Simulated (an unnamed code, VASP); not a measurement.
# Two plane-wave programs on Ni3Ge

```
Ge Ni
1.0
     3.53033    0.00000    0.00000
     0.00000    3.53033    0.00000
     0.00000    0.00000    3.53033
Ge Ni
1 3
Cartesian
  0.0000 0.0000 0.0000
  1.7652 1.7652 0.0000
  0.0000 1.7652 1.7652
  1.7652 0.0000 1.7652
```

Alike in both runs: task single point; functional PBEsol; k mesh 8 × 8 × 8; occupations fermi-dirac, width 0.05 eV; collinear spin.

|  | VASP | unnamed code |
| --- | --- | --- |
| version | VASP 6.6.1 | unnamed code |
| potentials or method | VASP PAW PBE potentials, release 64 (Ge_d, Ni) | unnamed-code PAW |
| plane-wave cutoff (eV) | 520 | 420 |
| valence electrons in the cell | 44 | 68 |

VASP gave:

| Property | Result |
| --- | --- |
| gap on the k mesh at the Fermi level (eV) | none |
| pressure (GPa) | -0.6 |
| net moment per atom (μB) | 0.00 |

Task: Which values does the unnamed code return?

Result: gap on the k mesh at the Fermi level (eV): none; pressure (GPa): -1.0; net moment per atom (μB): 0.00.

VASP's potentials were made for PBE, not for PBEsol. A gap of «none» marks a metal or a gap that the smearing closes. VASP's potentials hold 44 valence electrons a cell and the unnamed code's 68, so a difference there can come from the potentials and not from the codes.

How long it took:

- unnamed code: 8.6 s of wall time on 1 thread of an Intel Xeon at 2.3 GHz, started by `dft run input.yaml --threads 1 --pin off --max-ram 3584MiB --backend cpu --events-out ev --progress --plain --runs-dir out`.

Each time is that of a single run on a shared host, so it is rough. A time includes anything else that the run computed. The unnamed code was a development build.
